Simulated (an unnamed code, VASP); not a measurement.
# Na: VASP beside the unnamed code

```
Na
1.0
    -2.03950    2.03950    2.03950
     2.03950   -2.03950    2.03950
     2.03950    2.03950   -2.03950
Na
1
Cartesian
  0.0000 0.0000 0.0000
```

Alike in both runs: functional PBE; dispersion D3(BJ); k mesh 14 × 14 × 14; occupations gaussian, width 0.1 eV; no spin polarisation.

The unnamed code relaxed the structure, and its values are those at the end. VASP's run is a single point on that final structure, the one shown.

|  | VASP | unnamed code |
| --- | --- | --- |
| version | VASP 6.6.1 | unnamed code |
| potentials or method | VASP PAW PBE potentials, release 64 (Na_pv) | scalar-relativistic, plane waves, PAW |
| plane-wave cutoff (eV) | 500 | 420 |
| valence electrons in the cell | 7 | 9 |

```csv
,VASP,unnamed code,unnamed code less VASP
gap on the k mesh at the Fermi level (eV),none,none,-
pressure (GPa),0.0,0.0,+0.06
```

A gap of «none» marks a metal or a gap that the smearing closes. VASP's potentials hold 7 valence electrons a cell and the unnamed code's 9, so a difference there can come from the potentials and not from the codes.

Time and hardware:

- unnamed code: 7.4 s of wall time on 2 threads of an Intel Xeon Platinum 8259CL (Skylake/Cascade Lake), started by `dft run input.yaml --threads 2 --pin off --max-ram 5120MiB --backend cpu --events-out ev --progress --plain --runs-dir out`.

Each run was timed once on a shared host, so it is rough. The unnamed code's time covers its whole relaxation, of 5 steps. The unnamed code was a development build.
